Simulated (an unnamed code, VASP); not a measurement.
## PtSeS: VASP beside the unnamed code

```
Pt S Se
1.0
     3.61956    0.00000    0.00000
    -1.80978    3.13463    0.00000
     0.00000    0.00000   29.87351
Pt S Se
1 1 1
Direct
  0.00000 0.00000 0.30266
  0.33333 0.66667 0.34345
  0.66667 0.33333 0.25770
```

Alike in both runs: task single point; functional PBEsol; k mesh 6 × 6 × 1; no spin polarisation.

|  | VASP | unnamed code |
| --- | --- | --- |
| version | VASP 6.6.1 | unnamed code |
| potentials or method | VASP PAW PBE potentials, release 64 (Pt, S, Se) | plane waves, PAW |
| plane-wave cutoff (eV) | 400 | 420 |
| occupations | gaussian, width 0.01 eV | fixed |
| valence electrons in the cell | 22 | 40 |

```tsv
	VASP	unnamed code	unnamed code less VASP
gap on the k mesh at the Fermi level (eV)	1.69	1.69	-0.003
```

VASP's potentials were made for PBE, not for PBEsol. VASP's potentials hold 22 valence electrons a cell and the unnamed code's 40, so a difference there can come from the potentials and not from the codes.

Spin-orbit coupling is off throughout.

How long it took:

- unnamed code: 20 s of wall time on 2 threads of an AMD EPYC 7R13 (Zen 3), started by `dft run input.yaml --threads 2 --pin off --max-ram 20275MiB --backend cpu --events-out ev --progress --plain --runs-dir out`.

Each run was timed once on a host shared with other jobs, which can slow it. A run may also have computed things that aren't shown. The unnamed code was a development build. These times show the scale of the cost.
